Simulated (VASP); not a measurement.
Wanted: the native input for a VASP 6.6.1 run.

- Task: single point
- Functional: PBE
- Potentials or basis: VASP PAW PBE potentials, release 64 (Zn, S)
- Cutoff: 500 eV
- k mesh: 6 × 6 × 4
- Occupations: gaussian, width 0.01 eV
- Spin: no spin polarisation
- Dipole correction: no
- Further INCAR settings: ALGO = Normal; EDIFF = 1e-06; NBANDS = 26

The structure of ZnS lies in POSCAR:

```
ZnS
1.0
    3.8868360232      0.0000000000      0.0000000000
   -1.9434180116      3.3660987365      0.0000000000
    0.0000000000      0.0000000000      6.3669750575
Zn S
2 2
Direct
    0.3333333333      0.6666666667      0.0050690468
    0.6666666667      0.3333333333      0.5050690468
    0.3333333333      0.6666666667      0.3799309532
    0.6666666667      0.3333333333      0.8799309532
```

The input as run:

INCAR

```
SYSTEM = ZnS
ALGO = Normal
EDIFF = 1E-6
ENCUT = 500
GGA = PE
GGA_COMPAT = .FALSE.
ISIF = 2
ISMEAR = 0
LASPH = .TRUE.
LCHARG = .FALSE.
LREAL = .FALSE.
LWAVE = .FALSE.
NBANDS = 26
NELM = 120
PREC = Accurate
SIGMA = 0.01
```

KPOINTS

```
k-points
0
G
  6 6 4
  0 0 0
```

Potentials or basis: VASP PAW PBE potentials, release 64 (Zn, S).

The run is started by

```console
$ cat potpaw_PBE.64/Zn/POTCAR potpaw_PBE.64/S/POTCAR > POTCAR
$ mpirun -np 1 vasp_std > vasp.out
```

It gave:

The pressure is -1.9 GPa and the band gap on the k mesh is 1.95 eV.

Run time: 29 s on 1 thread of Intel(R) Xeon(R) Processor (Emerald Rapids) (shared host), peak memory 0.2 GiB.
